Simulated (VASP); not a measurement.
# WS2 in VASP: single point with PBEsol

Aim: the single point of WS2 with PBEsol.

All numbers are computed with VASP 6.6.1; they aren't measurements. Logs are shortened: lines on timing, memory, paths and dates and some standing lists are left out, and cuts for length are marked.

## 1. The cell of the first run

The cell holds a slab with vacuum, 3 atoms: a = 3.146 Å, b = 3.146 Å, c = 16.953 Å, α = 90.00°, β = 90.00°, γ = 120.00°.

## 2. Single point, PBEsol (atom 1 (W) moved -0.450 Å along Cartesian [0 1 0])

INCAR

```
ALGO = Normal
EDIFF = 1E-6
ENCUT = 520
GGA = PS
ISIF = 2
ISMEAR = 0
LASPH = T
LCHARG = F
LREAL = F
LWAVE = F
NBANDS = 20
NELM = 80
PREC = Accurate
SIGMA = 0.05
```

KPOINTS

```
k-points
0
Gamma
  12 12 2
```

POSCAR

```
WS2
1.0
    3.1457762098      0.0000000000      0.0000000000
   -1.5728881049      2.7243221123      0.0000000000
    0.0000000000      0.0000000000     16.9534209708
W S
1 2
Direct
    0.2507439806      0.5014879611      0.0000000000
    0.6666666667      0.3333333333      0.9075761480
    0.6666666667      0.3333333333      0.0924238520
```

Potentials or basis: VASP PAW PBE potentials, release 64 (W_sv, S).

Launch:

```console
> cat potpaw_PBE.64/W_sv/POTCAR potpaw_PBE.64/S/POTCAR > POTCAR
> mpirun -np 1 vasp_std > vasp.out
```

OUTCAR:

```text
EDIFF = 1E-6
   ENCUT = 520
   GGA = PS
   ISIF = 2
   ISMEAR = 0
   LASPH = T
   LREAL = F
   NELM = 80
   PREC = Accurate

 ion  position               nearest neighbor table
   1  0.251  0.501  0.000-   2 2.27   3 2.27   2 2.27   3 2.27   2 2.76   3 2.76
   2  0.667  0.333  0.908-   1 2.27   1 2.27   1 2.76
   3  0.667  0.333  0.092-   1 2.27   1 2.27   1 2.76

  LATTYP: Found a hexagonal cell.
 ALAT       =     3.1457762098
 C/A-ratio  =     5.3892647919

  Lattice vectors:

 A1 = (   3.1457762098,   0.0000000000,   0.0000000000)
 A2 = (  -1.5728881049,   2.7243221123,   0.0000000000)
 A3 = (   0.0000000000,   0.0000000000,  16.9534209708)

Analysis of symmetry for initial positions (statically):
=====================================================================
 Subroutine PRICEL returns:
 Original cell was already a primitive cell.

 Routine SETGRP: Setting up the symmetry group for a
 hexagonal supercell.

 Subroutine GETGRP returns: Found  4 space group operations
 (whereof  4 operations were pure point group operations)
 out of a pool of 24 trial point group operations.

The static configuration has the point symmetry C_2v.

Analysis of symmetry for dynamics (positions and initial velocities):
=====================================================================
 Subroutine PRICEL returns:
 Original cell was already a primitive cell.

 Routine SETGRP: Setting up the symmetry group for a
 hexagonal supercell.

 Subroutine GETGRP returns: Found  4 space group operations
 (whereof  4 operations were pure point group operations)
 out of a pool of 24 trial point group operations.

The dynamic configuration has the point symmetry C_2v.

 Subroutine INISYM returns: Found  4 space group operations
 (whereof  4 operations are pure point group operations),
 and found     1 'primitive' translations

----------------------------------------------------------------------------------------

                                     Primitive cell

  volume of cell :     145.2926

  direct lattice vectors                    reciprocal lattice vectors
     3.145776210  0.000000000  0.000000000     0.317886567  0.183531895  0.000000000
    -1.572888105  2.724322112  0.000000000     0.000000000  0.367063790  0.000000000
[... 81 lines left out ...]
   ISPIN  =      1    spin polarized calculation?
   LNONCOLLINEAR =      F non collinear calculations
   LSORBIT =      F    spin-orbit coupling
   LASPH  =      T    aspherical Exc in radial PAW
   ENCUT  =  520.0 eV  38.22 Ry    6.18 a.u.   5.85  5.85 31.52*2*pi/ulx,y,z
   NELM   =     80;   NELMIN=  2; NELMDL= -5     # of ELM steps
   EDIFF  = 0.1E-05   stopping-criterion for ELM
   LREAL  =      F    real-space projection
   EDIFFG = 0.1E-04   stopping-criterion for IOM
   NSW    =      0    number of steps for IOM
   IBRION =     -1    ionic relax: 0-MD 1-quasi-New 2-CG
   NFREE  =      0    steps in history (QN), initial steepest desc. (CG)
   ISIF   =      2    stress and relaxation
   ISYM   =      2    0-nonsym 1-usesym 2-fastsym
   POTIM  = 0.5000    time-step for ionic-motion
   TEBEG  =    0.0;   TEEND  =   0.0 temperature during run
   PSTRESS=    0.0 pullay stress
   NELECT =      26.0000    total number of electrons
   NUPDOWN=      -1.0000    fix difference up-down
   EMIN   =  10.00;   EMAX   =-10.00  energy-range for DOS
   EFERMI =   0.00;   METHOD = LEGACY
   ISMEAR =     0;   SIGMA  =   0.05  broadening in eV -4-tet -1-fermi 0-gaus
   EFERMI_NEDOS =   21; number of points for ismear=-14 and -15
   IALGO  =     38    algorithm
   IMIX   =      4    mixing-type and parameters
     AMIX     =   0.40;   BMIX     =  1.00
     AMIX_MAG =   1.60;   BMIX_MAG =  1.00
  volume/ion in A,a.u.               =      48.43       326.83
  Fermi-wavevector in a.u.,A,eV,Ry     =   0.922539  1.743346 11.579622  0.851078
  Thomas-Fermi vector in A             =   2.048077
   LORBIT       =      0    0 simple, 1 ext, 2 COOP (PROOUT), +10 PAW based schemes
   GGA     = PS    functional components
   LHFCALC =     F    Hartree Fock is set to
   AEXX    =    0.0000 exact exchange contribution
   IVDW    =     0    specifies the selected vdW correction
   LEPSILON=     F    determine dielectric tensor
   LRPA    =     F    only Hartree local field effects (RPA)
 non-spin polarized calculation
 Gauss-broadening in eV      SIGMA  =   0.05
  energy-cutoff  :      520.00
  volume of cell :      145.29
 maximum number of plane-waves:      3942
   NGX = 11   NGY = 11   NGZ = 63

 number of electron      25.9999998 magnetization

 Free energy of the ion-electron system (eV)
  ---------------------------------------------------
  ext. energy  EPLUGINS =         0.00000000
  ---------------------------------------------------
  free energy    TOTEN  =       -23.38116072 eV

  energy without entropy =      -23.38116072  energy(sigma->0) =      -23.38116072

 E-fermi :  -0.2932     XC(G=0):  -4.5979

 val. band max:       -0.4945351393   @ k =   0.0000   0.0000   0.5000
 cond. band min:      -0.0896749658   @ k =   0.0000   0.0000   0.0000
 fundamental gap:      0.4048601735
 Fermi energy:        -0.2931803207

 k-point     1 :       0.0000    0.0000    0.0000
  band No.  band energies     occupation
      1     -75.0506      2.00000
      2     -39.4510      2.00000
      3     -39.2274      2.00000
      4     -39.0767      2.00000
      5     -16.1172      2.00000
      6     -14.3433      2.00000
[... 541 lines left out ...]
     19       6.4634      0.00000
     20       7.3022      0.00000

 [... further k-points ...]

------------------------ aborting loop because EDIFF is reached ----------------------------------------

  FORCE on cell =-STRESS in cart. coord.  units (eV):
  Direction    XX          YY          ZZ          XY          YZ          ZX
  --------------------------------------------------------------------------------------
  -------------------------------------------------------------------------------------
  Total        5.6744351     -0.9790195      6.4518745      0.0000000      0.0000000      0.0000000
  in kB       62.5733770    -10.7958861     71.1463894      0.0000000      0.0000000      0.0000000
  external PRESSURE =      40.9746268 kB  Pullay stress =       0.0000000 kB

 VOLUME and BASIS-vectors are now :
 -----------------------------------------------------------------------------
  energy-cutoff  :      520.00
  volume of cell :      145.29
      direct lattice vectors                 reciprocal lattice vectors
     3.145776210  0.000000000  0.000000000     0.317886567  0.183531895  0.000000000
    -1.572888105  2.724322112  0.000000000     0.000000000  0.367063790  0.000000000
     0.000000000  0.000000000 16.953420971     0.000000000  0.000000000  0.058985145

 POSITION                                       TOTAL-FORCE (eV/Angst)
 -----------------------------------------------------------------------------------
      0.00000      1.36621      0.00000         0.000000      6.841478      0.000000
      1.57289      0.90811     15.38652        -0.000000     -3.420739     -2.067410
      1.57289      0.90811      1.56690        -0.000000     -3.420739      2.067410
 -----------------------------------------------------------------------------------
    total drift:                                0.000000     -0.000013      0.000000

  FREE ENERGIE OF THE ION-ELECTRON SYSTEM (eV)
  ---------------------------------------------------
  free  energy   TOTEN  =       -23.3811607210 eV

  energy  without entropy=      -23.3811607209  energy(sigma->0) =      -23.38116072
```

OSZICAR:

```text
N       E                     dE             d eps       ncg     rms          rms(c)
DAV:   1     0.175878753911E+03    0.17588E+03   -0.13866E+04  4128   0.108E+03
DAV:   2    -0.113741208694E+02   -0.18725E+03   -0.18213E+03  4500   0.258E+02
DAV:   3    -0.244966092796E+02   -0.13122E+02   -0.13028E+02  4472   0.659E+01
[... 14 lines left out ...]
DAV:  18    -0.233811358869E+02   -0.31892E-04   -0.12430E-06  3212   0.531E-03    0.565E-03
DAV:  19    -0.233811503980E+02   -0.14511E-04   -0.62124E-07  3364   0.265E-03    0.294E-03
DAV:  20    -0.233811591024E+02   -0.87044E-05   -0.54408E-07  3076   0.216E-03    0.212E-03
DAV:  21    -0.233811604514E+02   -0.13490E-05   -0.64345E-08  2792   0.888E-04    0.135E-03
DAV:  22    -0.233811607210E+02   -0.26959E-06   -0.90089E-09  2440   0.380E-04
   1 F= -.23381161E+02 E0= -.23381161E+02  d E =-.302314E-10
```

Wall time 2 min (1 thread of Intel Xeon 6975P-C (Granite Rapids), shared host); peak memory 0.4 GiB.

What came out:

* Free energy: -23.3812 eV
* Largest force: 6.841 eV/Å
* Band gap on the k mesh: 0.40 eV

Forces on the atoms (eV/Å):
```
W    0.000  6.841  0.000
S    0.000 -3.421 -2.067
S    0.000 -3.421  2.067
```

Caveat: the cell differs from its parent crystal (atom 1 (W) moved -0.450 Å along Cartesian [0 1 0]); there is no dipole correction, which matters where the two faces differ; the PAW data sets were made with another functional, which shifts forces and pressure a little; spin-orbit coupling is left out, which moves the levels of the heavy elements.
